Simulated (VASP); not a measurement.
# TiO2 in VASP: relaxation of cell and atoms with PBE

Aim: the relaxation of cell and atoms of TiO2 with PBE.

Everything below comes from runs of VASP 6.6.1. Logs are shortened: lines on timing, memory, paths and dates and some standing lists are left out, and cuts for length are marked.

### Step 1. The cell of the first run

The typed cell holds 6 atoms: a = 4.643 Å, b = 4.643 Å, c = 2.964 Å, α = 90.00°, β = 90.00°, γ = 90.00°.

### Step 2. Relaxation of cell and atoms, PBE

Contents of INCAR:

```
  PREC = Accurate
  ENCUT = 600
  EDIFF = 1E-6
  ISMEAR = 0
  SIGMA = 0.02
  LREAL = False
  LASPH = True
  NELM = 100
  ALGO = Normal
  ISIF = 3
  LWAVE = False
  LCHARG = False
  GGA = PE
  IBRION = 2
  NSW = 80
  EDIFFG = -0.01
```

Contents of KPOINTS:

```
Automatic mesh
0
Gamma
  6 6 10
```

Contents of POSCAR:

```
TiO2
1.0
    4.6427352123      0.0000000000      0.0000000000
    0.0000000000      4.6428957854      0.0000000000
    0.0000000000      0.0000000000      2.9640399799
Ti O
2 4
Direct
    0.5000000000      0.5000000000      0.5000000000
    0.0000000000      0.0000000000      0.0000000000
    0.3050663260      0.3051034382      0.0000000000
    0.8050663260      0.1948965618      0.5000000000
    0.1949336740      0.8051034382      0.5000000000
    0.6949336740      0.6948965618      0.0000000000
```

Potentials or basis: VASP PAW PBE potentials, release 64 (Ti_sv, O).

Command:

```sh
$ cat potpaw_PBE.64/Ti_sv/POTCAR potpaw_PBE.64/O/POTCAR > POTCAR
$ mpirun -np 1 vasp_std > vasp.out
```

OUTCAR:

```text
PREC = Accurate
   ENCUT = 600
   EDIFF = 1E-6
   ISMEAR = 0
   LREAL = False
   LASPH = True
   NELM = 100
   ISIF = 3
   GGA = PE
   IBRION = 2
   NSW = 80
   EDIFFG = -0.01

 ion  position               nearest neighbor table
   1  0.500  0.500  0.500-   3 1.96   6 1.96   3 1.96   6 1.96   5 2.00   4 2.00
   2  0.000  0.000  0.000-   4 1.96   5 1.96   4 1.96   5 1.96   3 2.00   6 2.00
   3  0.305  0.305  0.000-   1 1.96   1 1.96   2 2.00
   4  0.805  0.195  0.500-   2 1.96   2 1.96   1 2.00
   5  0.195  0.805  0.500-   2 1.96   2 1.96   1 2.00
   6  0.695  0.695  0.000-   1 1.96   1 1.96   2 2.00

  LATTYP: Found a simple orthorhombic cell.
 ALAT       =     2.9640399799
 B/A-ratio  =     1.5663537752
 C/A-ratio  =     1.5664079489

  Lattice vectors:

 A1 = (   0.0000000000,   0.0000000000,   2.9640399799)
 A2 = (   4.6427352123,   0.0000000000,   0.0000000000)
 A3 = (   0.0000000000,   4.6428957854,   0.0000000000)

Analysis of symmetry for initial positions (statically):
=====================================================================
 Subroutine PRICEL returns:
 Original cell was already a primitive cell.

 Routine SETGRP: Setting up the symmetry group for a
 simple orthorhombic supercell.

 Subroutine GETGRP returns: Found  8 space group operations
 (whereof  4 operations were pure point group operations)
 out of a pool of  8 trial point group operations.

The static configuration has the point symmetry C_2h.
 The point group associated with its full space group is D_2h.

Analysis of symmetry for dynamics (positions and initial velocities):
=====================================================================
 Subroutine PRICEL returns:
 Original cell was already a primitive cell.

 Routine SETGRP: Setting up the symmetry group for a
 simple orthorhombic supercell.

 Subroutine GETGRP returns: Found  8 space group operations
 (whereof  4 operations were pure point group operations)
 out of a pool of  8 trial point group operations.

The dynamic configuration has the point symmetry C_2h.
 The point group associated with its full space group is D_2h.

 Subroutine INISYM returns: Found  8 space group operations
 (whereof  4 operations are pure point group operations),
 and found     1 'primitive' translations

----------------------------------------------------------------------------------------

                                     Primitive cell

  volume of cell :      63.8921

  direct lattice vectors                    reciprocal lattice vectors
     4.642735212  0.000000000  0.000000000     0.215390272  0.000000000  0.000000000
     0.000000000  4.642895785  0.000000000     0.000000000  0.215382823  0.000000000
     0.000000000  0.000000000  2.964039980     0.000000000  0.000000000  0.337377366

  length of vectors
     4.642735212  4.642895785  2.964039980     0.215390272  0.215382823  0.337377366

  position of ions in fractional coordinates (direct lattice)
     0.500000000  0.500000000  0.500000000
     0.000000000  0.000000000  0.000000000
     0.305066326  0.305103438  0.000000000
     0.805066326  0.194896562  0.500000000
     0.194933674  0.805103438  0.500000000
     0.694933674  0.694896562  0.000000000

  ion indices of the primitive-cell ions
   primitive index   ion index
                 1           1
                 2           2
                 3           3
                 4           4
                 5           5
                 6           6

----------------------------------------------------------------------------------------

 KPOINTS: Automatic mesh

Automatic generation of k-mesh.
 Grid dimensions read from file:
 generate k-points for:    6    6   10

 Generating k-lattice:

  Cartesian coordinates                     Fractional coordinates (reciprocal lattice)
     0.035898379  0.000000000  0.000000000     0.166666667  0.000000000  0.000000000
     0.000000000  0.035897137  0.000000000     0.000000000  0.166666667  0.000000000
     0.000000000  0.000000000  0.033737737     0.000000000  0.000000000  0.100000000

  Length of vectors
     0.035898379  0.035897137  0.033737737

  Shift w.r.t. Gamma in fractional coordinates (k-lattice)
     0.000000000  0.000000000  0.000000000

 Subroutine IBZKPT returns following result:
 ===========================================

 Found     96 irreducible k-points:

 Following reciprocal coordinates:
            Coordinates               Weight
  0.000000  0.000000  0.000000      1.000000
  0.166667  0.000000  0.000000      2.000000
  0.333333  0.000000  0.000000      2.000000
  0.500000  0.000000  0.000000      1.000000
  0.000000  0.166667  0.000000      2.000000
  0.166667  0.166667  0.000000      4.000000
[... 16 lines left out ...]
  0.333333  0.166667  0.100000      8.000000
  0.500000  0.166667  0.100000      4.000000
 [... further k-points ...]
   k-points           NKPTS =     96   k-points in BZ     NKDIM =     96   number of bands    NBANDS=     28
   number of dos      NEDOS =    301   number of ions     NIONS =      6
   total plane-waves  NPLWV =  38400
   dimension x,y,z NGX =    40 NGY =   40 NGZ =   24
   dimension x,y,z NGXF=    80 NGYF=   80 NGZF=   48
   ions per type =               2   4
   NGX,Y,Z   is equivalent  to a cutoff of  14.32, 14.32, 13.46 a.u.
   NGXF,Y,Z  is equivalent  to a cutoff of  28.65, 28.65, 26.92 a.u.
 SYSTEM =  unknown system
   PREC   = accura    normal or accurate (medium, high low for compatibility)
   ISTART =      0    job   : 0-new  1-cont  2-samecut
   ICHARG =      2    charge: 1-file 2-atom 10-const
   ISPIN  =      1    spin polarized calculation?
   LNONCOLLINEAR =      F non collinear calculations
   LSORBIT =      F    spin-orbit coupling
   LASPH  =      T    aspherical Exc in radial PAW
   ENCUT  =  600.0 eV  44.10 Ry    6.64 a.u.   9.27  9.27  5.92*2*pi/ulx,y,z
   NELM   =    100;   NELMIN=  2; NELMDL= -5     # of ELM steps
   EDIFF  = 0.1E-05   stopping-criterion for ELM
   LREAL  =      F    real-space projection
   EDIFFG = -.1E-01   stopping-criterion for IOM
   NSW    =     80    number of steps for IOM
   IBRION =      2    ionic relax: 0-MD 1-quasi-New 2-CG
   NFREE  =      1    steps in history (QN), initial steepest desc. (CG)
   ISIF   =      3    stress and relaxation
   ISYM   =      2    0-nonsym 1-usesym 2-fastsym
   POTIM  = 0.5000    time-step for ionic-motion
   TEBEG  =    0.0;   TEEND  =   0.0 temperature during run
   PSTRESS=    0.0 pullay stress
   NELECT =      48.0000    total number of electrons
   NUPDOWN=      -1.0000    fix difference up-down
   EMIN   =  10.00;   EMAX   =-10.00  energy-range for DOS
   EFERMI =   0.00;   METHOD = LEGACY
   ISMEAR =     0;   SIGMA  =   0.02  broadening in eV -4-tet -1-fermi 0-gaus
   EFERMI_NEDOS =   21; number of points for ismear=-14 and -15
   IALGO  =     38    algorithm
   IMIX   =      4    mixing-type and parameters
     AMIX     =   0.40;   BMIX     =  1.00
     AMIX_MAG =   1.60;   BMIX_MAG =  1.00
  volume/ion in A,a.u.               =      10.65        71.86
  Fermi-wavevector in a.u.,A,eV,Ry     =   1.488240  2.812366 30.134972  2.214858
  Thomas-Fermi vector in A             =   2.601300
   LORBIT       =      0    0 simple, 1 ext, 2 COOP (PROOUT), +10 PAW based schemes
   GGA     = PE    functional components
   LHFCALC =     F    Hartree Fock is set to
   AEXX    =    0.0000 exact exchange contribution
   IVDW    =     0    specifies the selected vdW correction
   LEPSILON=     F    determine dielectric tensor
   LRPA    =     F    only Hartree local field effects (RPA)
 conjugate gradient relaxation of ions
 non-spin polarized calculation
 Gauss-broadening in eV      SIGMA  =   0.02
  energy-cutoff  :      600.00
  volume of cell :       63.89
 maximum number of plane-waves:      2158
 NGX is ok and might be reduce to    40
   NGX = 19   NGY = 19   NGZ = 11

--------------------------------------- Ionic step        1  -------------------------------------------

 number of electron      47.9999980 magnetization

 Free energy of the ion-electron system (eV)
  ---------------------------------------------------
  ext. energy  EPLUGINS =         0.00000000
  ---------------------------------------------------
  free energy    TOTEN  =       -53.68458496 eV

  energy without entropy =      -53.68458496  energy(sigma->0) =      -53.68458496

------------------------ aborting loop because EDIFF is reached ----------------------------------------

  FORCE on cell =-STRESS in cart. coord.  units (eV):
  Direction    XX          YY          ZZ          XY          YZ          ZX
  --------------------------------------------------------------------------------------
  -------------------------------------------------------------------------------------
  Total        0.1462750      0.1459603      0.2547780     -0.0000000      0.0000000      0.0000000
  in kB        3.6680367      3.6601470      6.3888929     -0.0000000      0.0000000      0.0000000
  external PRESSURE =       4.5723589 kB  Pullay stress =       0.0000000 kB
[... 65 lines left out ...]
  energy  without entropy=      -53.6844235370  energy(sigma->0) =      -53.68442354

--------------------------------------- Ionic step        3  -------------------------------------------

 number of electron      47.9999980 magnetization

 Free energy of the ion-electron system (eV)
  ---------------------------------------------------
  ext. energy  EPLUGINS =         0.00000000
  ---------------------------------------------------
  free energy    TOTEN  =       -53.68478486 eV

  energy without entropy =      -53.68478486  energy(sigma->0) =      -53.68478486

 E-fermi :   4.7735     XC(G=0): -11.2761

 val. band max:        4.5623534234   @ k =   0.0000   0.0000   0.0000
 cond. band min:       6.3883167986   @ k =   0.0000   0.0000   0.0000
 fundamental gap:      1.8259633752
 Fermi energy:         4.7734893826

 k-point     1 :       0.0000    0.0000    0.0000
  band No.  band energies     occupation
      1     -52.4080      2.00000
      2     -52.3933      2.00000
      3     -28.6932      2.00000
      4     -28.6932      2.00000
      5     -28.5446      2.00000
      6     -28.5446      2.00000
[... 733 lines left out ...]
     27       7.4108      0.00000
     28       7.4108      0.00000

 [... further k-points ...]

------------------------ aborting loop because EDIFF is reached ----------------------------------------

  FORCE on cell =-STRESS in cart. coord.  units (eV):
  Direction    XX          YY          ZZ          XY          YZ          ZX
  --------------------------------------------------------------------------------------
  -------------------------------------------------------------------------------------
  Total       -0.0092925     -0.0094320      0.0125506      0.0000000      0.0000000      0.0000000
  in kB       -0.2325932     -0.2360853      0.3141423      0.0000000      0.0000000      0.0000000
  external PRESSURE =      -0.0515121 kB  Pullay stress =       0.0000000 kB
[... 21 lines left out ...]
  FREE ENERGIE OF THE ION-ELECTRON SYSTEM (eV)
  ---------------------------------------------------
  free  energy   TOTEN  =       -53.6847848581 eV

  energy  without entropy=      -53.6847848581  energy(sigma->0) =      -53.68478486

 reached required accuracy - stopping structural energy minimisation
```

Wall time 5 min (1 thread of AMD EPYC 9R45 (Zen 5), shared host); peak memory 0.29 GiB.

What came out:

```
Free energy                           : -53.6848 eV
Relaxed volume                        : 10.67 Å³/atom
Relaxed cell                          : a = 4.645 Å, b = 4.645 Å, c = 2.967 Å, α = 90.00°, β = 90.00°, γ = 90.00°
Space group after relaxing (to 0.1 Å) : P4_2/mnm (No. 136)
Energy gained by relaxing             : 0.0 meV/atom
Ionic steps                           : 3
Pressure after relaxing               : 0.0 GPa
Largest force after relaxing          : 0.004 eV/Å
Band gap on the k mesh                : 1.83 eV
```

Forces in eV/Å, atoms in the order of the input:
```
Ti   0.000  0.000  0.000
Ti   0.000  0.000  0.000
O   -0.003 -0.003  0.000
O   -0.003  0.003  0.000
O    0.003 -0.003  0.000
O    0.003  0.003  0.000
```

The path:
| step | energy change (eV) | largest force (eV/Å) | pressure (GPa) | volume (Å³) |
| --- | --- | --- | --- | --- |
| 1 | 0.0000 | 0.0223 | 0.46 | 63.89 |
| 2 | 0.0002 | 0.0208 | -0.61 | 64.17 |
| 3 | -0.0002 | 0.0040 | -0.01 | 64.01 |

Final structure:
```
Ti O
1.0
     4.64502    0.00000    0.00000
     0.00000    4.64518    0.00000
     0.00000    0.00000    2.96659
Ti O
2 4
Cartesian
  2.3225 2.3226 1.4833
  4.6450 0.0000 0.0000
  1.4167 1.4169 0.0000
  3.7392 0.9056 1.4833
  0.9058 3.7395 1.4833
  3.2283 3.2282 0.0000
```
